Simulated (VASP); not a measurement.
# Er2O (P1) in VASP: relaxation of cell and atoms with PBE

Aim: the relaxation of cell and atoms of Er2O with PBE.

All numbers are computed with VASP 6.6.1; they aren't measurements. Logs are shortened: lines on timing, memory, paths and dates and some standing lists are left out, and cuts for length are marked.

## 1. The cell of the first run

The typed cell holds 6 atoms: a = 3.497 Å, b = 3.493 Å, c = 11.078 Å, α = 89.90°, β = 89.38°, γ = 121.61°.

## 2. Relaxation of cell and atoms, PBE

INCAR

```
PREC = Accurate
ENCUT = 600
EDIFF = 1E-7
ISMEAR = 0
SIGMA = 0.2
LREAL = False
LASPH = True
NELM = 200
ALGO = Normal
ISIF = 3
LWAVE = False
LCHARG = False
GGA = PE
IBRION = 2
NSW = 80
EDIFFG = -0.025
GGA_COMPAT = False
NELMIN = 4
LMAXMIX = 6
```

KPOINTS

```
Automatic mesh
0
Gamma
  6 6 2
```

POSCAR

```
Er2O
1.0
    3.4962111475     -0.0481042457      0.0188302316
   -1.7897650726      2.9996868319      0.0032693846
    0.0609831435      0.0474347791     11.0775339520
Er O
4 2
Direct
    0.3099105146      0.7008702525      0.1162280167
    0.3914178812      0.6841272258      0.6195728518
    0.5942611090      0.3393365607      0.4055315734
    0.6838195639      0.3046974650      0.8828427940
   -0.0169472897     -0.0497523455      0.4958570675
    0.0375382210      0.0207208414     -0.0200323033
```

Potentials or basis: VASP PAW PBE potentials, release 64 (Er_3, O), 4f in core.

The run is started by

```bash
$ cat potpaw_PBE.64/Er_3/POTCAR potpaw_PBE.64/O/POTCAR > POTCAR
$ mpirun -np 1 vasp_std > vasp.out
```

OUTCAR:

```text
PREC = Accurate
   ENCUT = 600
   EDIFF = 1E-7
   ISMEAR = 0
   LREAL = False
   LASPH = True
   NELM = 200
   ISIF = 3
   GGA = PE
   IBRION = 2
   NSW = 80
   EDIFFG = -0.025
   NELMIN = 4

 ion  position               nearest neighbor table
   1  0.310  0.701  0.116-   6 2.36   6 2.55   6 2.63   4 3.14   4 3.22   4 3.48   3 3.74   3 3.77

   2  0.391  0.684  0.620-   5 2.22   5 2.49   5 2.59   3 2.91   3 3.10   3 3.39   4 3.47   4 3.57
                             4 3.57
   3  0.594  0.339  0.406-   5 2.08   5 2.10   5 2.58   2 2.91   2 3.10   2 3.39   1 3.74   1 3.77

   4  0.684  0.305  0.883-   6 2.20   6 2.23   6 2.40   1 3.14   1 3.22   2 3.47   1 3.48   2 3.57
                             2 3.57
   5  0.983  0.950  0.496-   3 2.08   3 2.10   2 2.22   2 2.49   3 2.58   2 2.59
   6  0.038  0.021  0.980-   4 2.20   4 2.23   1 2.36   4 2.40   1 2.55   1 2.63

  LATTYP: Found a triclinic cell.
 ALAT       =     3.4094407698
 B/A-ratio  =     1.0245225423
 C/A-ratio  =     3.2491555407
 COS(alpha) =     0.0017924834
 COS(beta)  =     0.0129439456
 COS(gamma) =     0.4869922617

  Lattice vectors:

 A1 = (   1.7064460749,   2.9515825862,   0.0220996162)
 A2 = (  -1.7897650726,   2.9996868319,   0.0032693846)
 A3 = (   0.0609831435,   0.0474347791,  11.0775339520)

Analysis of symmetry for initial positions (statically):
=====================================================================
 Subroutine PRICEL returns:
 Original cell was already a primitive cell.

 Routine SETGRP: Setting up the symmetry group for a
 triclinic supercell.

 Subroutine GETGRP returns: Found  1 space group operations
 (whereof  1 operations were pure point group operations)
 out of a pool of  2 trial point group operations.

The static configuration has the point symmetry C_1 .

Analysis of symmetry for dynamics (positions and initial velocities):
=====================================================================
 Subroutine PRICEL returns:
 Original cell was already a primitive cell.

 Routine SETGRP: Setting up the symmetry group for a
 triclinic supercell.

 Subroutine GETGRP returns: Found  1 space group operations
 (whereof  1 operations were pure point group operations)
 out of a pool of  2 trial point group operations.

The dynamic configuration has the point symmetry C_1 .

 Subroutine INISYM returns: Found  1 space group operations
 (whereof  1 operations are pure point group operations),
 and found     1 'primitive' translations

----------------------------------------------------------------------------------------

                                     Primitive cell

  volume of cell :     115.2167

  direct lattice vectors                    reciprocal lattice vectors
     3.496211147 -0.048104246  0.018830232     0.288404064  0.172079003 -0.002324553
    -1.789765073  2.999686832  0.003269385     0.004632743  0.336133859 -0.001464853
     0.060983144  0.047434779 11.077533952    -0.000491613 -0.000391715  0.090277183

  length of vectors
     3.496592768  3.493048925 11.077803368     0.335847422  0.336168975  0.090279371

  position of ions in fractional coordinates (direct lattice)
     0.309910515  0.700870253  0.116228017
     0.391417881  0.684127226  0.619572852
     0.594261109  0.339336561  0.405531573
     0.683819564  0.304697465  0.882842794
     0.983052710  0.950247654  0.495857067
     0.037538221  0.020720841  0.979967697

  ion indices of the primitive-cell ions
   primitive index   ion index
                 1           1
                 2           2
                 3           3
                 4           4
                 5           5
                 6           6

----------------------------------------------------------------------------------------

 KPOINTS: Automatic mesh

Automatic generation of k-mesh.
 Grid dimensions read from file:
 generate k-points for:    6    6    2

 Generating k-lattice:

  Cartesian coordinates                     Fractional coordinates (reciprocal lattice)
     0.048067344  0.028679834 -0.000387426     0.166666667 -0.000000000  0.000000000
     0.000772124  0.056022310 -0.000244142     0.000000000  0.166666667  0.000000000
    -0.000245807 -0.000195858  0.045138592    -0.000000000 -0.000000000  0.500000000

  Length of vectors
     0.055974570  0.056028162  0.045139686

  Shift w.r.t. Gamma in fractional coordinates (k-lattice)
     0.000000000  0.000000000  0.000000000

 Subroutine IBZKPT returns following result:
 ===========================================

 Found     40 irreducible k-points:

 Following reciprocal coordinates:
            Coordinates               Weight
  0.000000  0.000000  0.000000      1.000000
  0.166667  0.000000  0.000000      2.000000
  0.333333 -0.000000  0.000000      2.000000
  0.500000  0.000000  0.000000      1.000000
  0.000000  0.166667  0.000000      2.000000
  0.166667  0.166667 -0.000000      2.000000
[... 16 lines left out ...]
  0.333333  0.000000  0.500000      2.000000
  0.500000 -0.000000  0.500000      1.000000
 [... further k-points ...]
   k-points           NKPTS =     40   k-points in BZ     NKDIM =     40   number of bands    NBANDS=     28
   number of dos      NEDOS =    301   number of ions     NIONS =      6
   total plane-waves  NPLWV =  70560
   dimension x,y,z NGX =    28 NGY =   28 NGZ =   90
   dimension x,y,z NGXF=    56 NGYF=   56 NGZF=  180
   ions per type =               4   2
   NGX,Y,Z   is equivalent  to a cutoff of  13.31, 13.33, 13.51 a.u.
   NGXF,Y,Z  is equivalent  to a cutoff of  26.63, 26.65, 27.01 a.u.
 SYSTEM =  unknown system
   PREC   = accura    normal or accurate (medium, high low for compatibility)
   ISTART =      0    job   : 0-new  1-cont  2-samecut
   ICHARG =      2    charge: 1-file 2-atom 10-const
   ISPIN  =      1    spin polarized calculation?
   LNONCOLLINEAR =      F non collinear calculations
   LSORBIT =      F    spin-orbit coupling
   LASPH  =      T    aspherical Exc in radial PAW
   ENCUT  =  600.0 eV  44.10 Ry    6.64 a.u.   6.98  6.98 22.13*2*pi/ulx,y,z
   NELM   =    200;   NELMIN=  4; NELMDL= -5     # of ELM steps
   EDIFF  = 0.1E-06   stopping-criterion for ELM
   LREAL  =      F    real-space projection
   EDIFFG = -.3E-01   stopping-criterion for IOM
   NSW    =     80    number of steps for IOM
   IBRION =      2    ionic relax: 0-MD 1-quasi-New 2-CG
   NFREE  =      1    steps in history (QN), initial steepest desc. (CG)
   ISIF   =      3    stress and relaxation
   ISYM   =      2    0-nonsym 1-usesym 2-fastsym
   POTIM  = 0.5000    time-step for ionic-motion
   TEBEG  =    0.0;   TEEND  =   0.0 temperature during run
   PSTRESS=    0.0 pullay stress
   NELECT =      48.0000    total number of electrons
   NUPDOWN=      -1.0000    fix difference up-down
   EMIN   =  10.00;   EMAX   =-10.00  energy-range for DOS
   EFERMI =   0.00;   METHOD = LEGACY
   ISMEAR =     0;   SIGMA  =   0.20  broadening in eV -4-tet -1-fermi 0-gaus
   EFERMI_NEDOS =   21; number of points for ismear=-14 and -15
   IALGO  =     38    algorithm
   IMIX   =      4    mixing-type and parameters
     AMIX     =   0.40;   BMIX     =  1.00
     AMIX_MAG =   1.60;   BMIX_MAG =  1.00
  volume/ion in A,a.u.               =      19.20       129.59
  Fermi-wavevector in a.u.,A,eV,Ry     =   1.222691  2.310551 20.340346  1.494973
  Thomas-Fermi vector in A             =   2.357829
   LORBIT       =      0    0 simple, 1 ext, 2 COOP (PROOUT), +10 PAW based schemes
   GGA     = PE    functional components
   LHFCALC =     F    Hartree Fock is set to
   AEXX    =    0.0000 exact exchange contribution
   IVDW    =     0    specifies the selected vdW correction
   LEPSILON=     F    determine dielectric tensor
   LRPA    =     F    only Hartree local field effects (RPA)
 conjugate gradient relaxation of ions
 non-spin polarized calculation
 Gauss-broadening in eV      SIGMA  =   0.20
  energy-cutoff  :      600.00
  volume of cell :      115.22
 maximum number of plane-waves:      3870
   NGX = 13   NGY = 13   NGZ = 45

--------------------------------------- Ionic step        1  -------------------------------------------

 number of electron      48.0000006 magnetization

 Free energy of the ion-electron system (eV)
  ---------------------------------------------------
  ext. energy  EPLUGINS =         0.00000000
  ---------------------------------------------------
  free energy    TOTEN  =       -37.66158111 eV

  energy without entropy =      -37.54316852  energy(sigma->0) =      -37.60237481

------------------------ aborting loop because EDIFF is reached ----------------------------------------

  FORCE on cell =-STRESS in cart. coord.  units (eV):
  Direction    XX          YY          ZZ          XY          YZ          ZX
  --------------------------------------------------------------------------------------
  -------------------------------------------------------------------------------------
  Total        5.5472212      7.9733195      7.2626387      2.4043436     -0.9897829     -2.3786201
  in kB       77.1383708    110.8751312    100.9925679     33.4342443    -13.7636919    -33.0765398
  external PRESSURE =      96.3353567 kB  Pullay stress =       0.0000000 kB
[... 27 lines left out ...]
--------------------------------------- Ionic step        2  -------------------------------------------

 number of electron      48.0000002 magnetization

 E-fermi :   3.3980     XC(G=0): -10.0541

 val. band max:        3.3828963028   @ k =   0.5000   0.5000   0.5000
 cond. band min:       3.4107858209   @ k =   0.5000   0.3333   0.5000
 fundamental gap:      0.0278895181
 Fermi energy:         3.3980164714

 k-point     1 :       0.0000    0.0000    0.0000
  band No.  band energies     occupation
      1     -22.0083      2.00000
      2     -21.8704      2.00000
      3     -21.5772      2.00000
      4     -21.5590      2.00000
      5     -21.5353      2.00000
      6     -21.5039      2.00000
[... 808 lines left out ...]
  FREE ENERGIE OF THE ION-ELECTRON SYSTEM (eV)
  ---------------------------------------------------
  free  energy   TOTEN  =       -38.4072694281 eV

  energy  without entropy=      -38.2743868165  energy(sigma->0) =      -38.34082812

[... ionic steps 4 to 17 ...]

--------------------------------------- Ionic step       18  -------------------------------------------

 number of electron      48.0000005 magnetization

------------------------ aborting loop because EDIFF is reached ----------------------------------------
[... 75 lines left out ...]
--------------------------------------- Ionic step       20  -------------------------------------------

 number of electron      48.0000004 magnetization

 Free energy of the ion-electron system (eV)
  ---------------------------------------------------
  ext. energy  EPLUGINS =         0.00000000
  ---------------------------------------------------
  free energy    TOTEN  =       -38.85213496 eV

  energy without entropy =      -38.71834092  energy(sigma->0) =      -38.78523794

 E-fermi :   4.1099     XC(G=0): -10.6547

 val. band max:        4.0788091597   @ k =   0.3333   0.5000   0.0000
 cond. band min:       4.1218562080   @ k =   0.3333   0.3333   0.5000
 fundamental gap:      0.0430470483
 Fermi energy:         4.1099204225

 k-point     1 :       0.0000    0.0000    0.0000
  band No.  band energies     occupation
      1     -21.1371      2.00000
      2     -20.9264      2.00000
      3     -20.4598      2.00000
      4     -20.2665      2.00000
      5     -20.2658      2.00000
      6     -20.2377      2.00000
[... 768 lines left out ...]
  FREE ENERGIE OF THE ION-ELECTRON SYSTEM (eV)
  ---------------------------------------------------
  free  energy   TOTEN  =       -38.8521349633 eV

  energy  without entropy=      -38.7183409188  energy(sigma->0) =      -38.78523794

 reached required accuracy - stopping structural energy minimisation
```

Wall time 26 min (1 thread of Intel Xeon 6975P-C (Granite Rapids), shared host); peak memory 0.35 GiB.

What came out:

```yaml
Free_energy: -38.8521 eV
Relaxed_volume: 19.76 Å³/atom
Relaxed_cell: a = 3.476 Å, b = 3.476 Å, c = 11.334 Å, α = 90.03°, β = 89.99°, γ = 120.00°
Space_group_after_relaxing_to_0.1_Å: P-3m1 (No. 164)
Energy_gained_by_relaxing: 198.4 meV/atom
Ionic_steps: 20
Pressure_after_relaxing: 0.0 GPa
Largest_force_after_relaxing: 0.021 eV/Å
Band_gap_on_the_k_mesh: zero (bands 24 and 25 overlap by 0.61 eV)
```

Forces on the atoms (eV/Å):
```
Er  -0.013 -0.006 -0.014
Er   0.008  0.004 -0.016
Er   0.005  0.007  0.004
Er   0.004 -0.008  0.010
O    0.008  0.013  0.001
O   -0.012 -0.010  0.015
```

The path:
```tsv
step	energy change (eV)	largest force (eV/Å)	pressure (GPa)	volume (Å³)
1	0.0000	3.9076	9.63	115.22
2	-0.5011	0.5944	-8.26	135.45
3	-0.7457	1.0632	-3.23	127.12
4	-0.9475	0.7383	-1.30	122.41
5	-1.0298	0.5287	1.62	117.21
6	-1.1108	0.4301	0.01	118.43
7	-1.1250	0.4009	-0.83	119.22
8	-1.1591	0.2505	0.65	117.47
9	-1.1608	0.2752	1.10	116.97
10	-1.1803	0.2020	-0.22	118.94
11	-1.1804	0.1972	-0.32	119.08
12	-1.1862	0.1270	0.10	118.56
13	-1.1868	0.0945	0.32	118.29
14	-1.1889	0.0420	-0.23	118.98
15	-1.1890	0.0451	-0.17	118.91
16	-1.1899	0.0375	0.05	118.57
17	-1.1900	0.0389	0.12	118.51
18	-1.1902	0.0318	-0.14	118.73
19	-1.1902	0.0333	-0.08	118.70
20	-1.1906	0.0212	-0.03	118.58
```

Final structure:
```cif
data_structure
_symmetry_space_group_name_H-M 'P 1'
_symmetry_Int_Tables_number 1
_cell_length_a 3.4759
_cell_length_b 3.4757
_cell_length_c 11.3338
_cell_angle_alpha 90.028
_cell_angle_beta 89.994
_cell_angle_gamma 119.999
_cell_volume 118.58
loop_
_atom_site_label
_atom_site_type_symbol
_atom_site_fract_x
_atom_site_fract_y
_atom_site_fract_z
_atom_site_occupancy
Er1 Er 0.33991 0.67131 0.11938 1
Er2 Er 0.32735 0.66241 0.61944 1
Er3 Er 0.66089 0.32850 0.38076 1
Er4 Er 0.67176 0.33798 0.88064 1
O1 O 0.99375 0.99492 0.50023 1
O2 O 0.00633 0.00488 0.99955 1
```

Levels at points of the mesh, in eV from the Fermi level:
| k point | band 20 | band 21 | band 22 | band 23 | band 24 | band 25 | band 26 | band 27 | band 28 |
| --- | --- | --- | --- | --- | --- | --- | --- | --- | --- |
| (0.00, 0.00, 0.00) | -5.31 | -3.71 | -1.82 | -1.16 | 0.49 | 1.83 | 1.83 | 1.89 | 1.96 |
| (0.50, 0.00, 0.00) | -5.31 | -1.33 | -0.68 | -0.25 | -0.21 | -0.11 | -0.04 | 1.14 | 2.78 |
| (0.00, 0.50, 0.00) | -5.31 | -1.33 | -0.67 | -0.25 | -0.21 | -0.11 | -0.05 | 1.15 | 2.77 |
| (0.50, 0.50, 0.00) | -5.31 | -1.33 | -0.67 | -0.25 | -0.21 | -0.11 | -0.05 | 1.15 | 2.78 |
| (0.00, 0.00, 0.50) | -5.33 | -3.06 | -3.06 | 0.03 | 0.04 | 1.91 | 1.94 | 2.05 | 2.06 |
| (0.50, 0.00, 0.50) | -5.33 | -1.05 | -1.04 | -0.27 | -0.24 | -0.08 | -0.05 | 1.81 | 1.83 |
| (0.00, 0.50, 0.50) | -5.33 | -1.04 | -1.04 | -0.27 | -0.24 | -0.08 | -0.05 | 1.81 | 1.83 |
| (0.50, 0.50, 0.50) | -5.33 | -1.04 | -1.04 | -0.26 | -0.25 | -0.07 | -0.06 | 1.82 | 1.83 |

Caveat: spin-orbit coupling is left out, which moves the levels of the heavy elements; the 4f electrons are frozen in the core, so they carry no moment and show no levels; the run has no spin polarisation. Spin polarisation is off, so any magnetic state and its effect on volume and gap are missing.
